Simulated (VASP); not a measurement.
## ZnO (rock salt type): single point with PBE

Crystal: ZnO (rock salt type).

```
Zn O
1.0
     0.00000    2.19289    2.19289
     2.19289    0.00000    2.19289
     2.19289    2.19289    0.00000
Zn O
1 1
Direct
  0.00000 0.00000 0.00000
  0.50000 0.50000 0.50000
```

```yaml
Program: VASP 6.6.1
Task: single point
Functional: PBE
Potentials_or_basis: VASP PAW PBE potentials, release 64 (Zn, O)
Cutoff: 520 eV
k_mesh: 43 × 43 × 43
Occupations: fermi-dirac, width 0.0612256 eV
Spin: no spin polarisation
Dipole_correction: no
Further_INCAR_settings: ALGO = Normal; EDIFF = 1e-07; NBANDS = 16
```

```yaml
Pressure: -5.0 GPa
Band_gap_on_the_k_mesh: 0.56 eV (least direct gap 1.67 eV)
```

Levels at points of the mesh, in eV from the valence-band top:
| k point | band 6 | band 7 | band 8 | band 9 | band 10 | band 11 | band 12 | band 13 |
| --- | --- | --- | --- | --- | --- | --- | --- | --- |
| (0.00, 0.00, 0.00) | -4.57 | -1.11 | -1.11 | -1.11 | 0.56 | 17.55 | 17.55 | 17.55 |

Run time: 13 min on 1 thread of Intel Xeon 8259CL, with other jobs on the host, peak memory 0.73 GiB.

Caveat: the cell stands under tension; semilocal functionals underestimate gaps, and a narrow one can read as zero; an odd mesh through Γ misses points on the zone boundary, where band edges can lie.
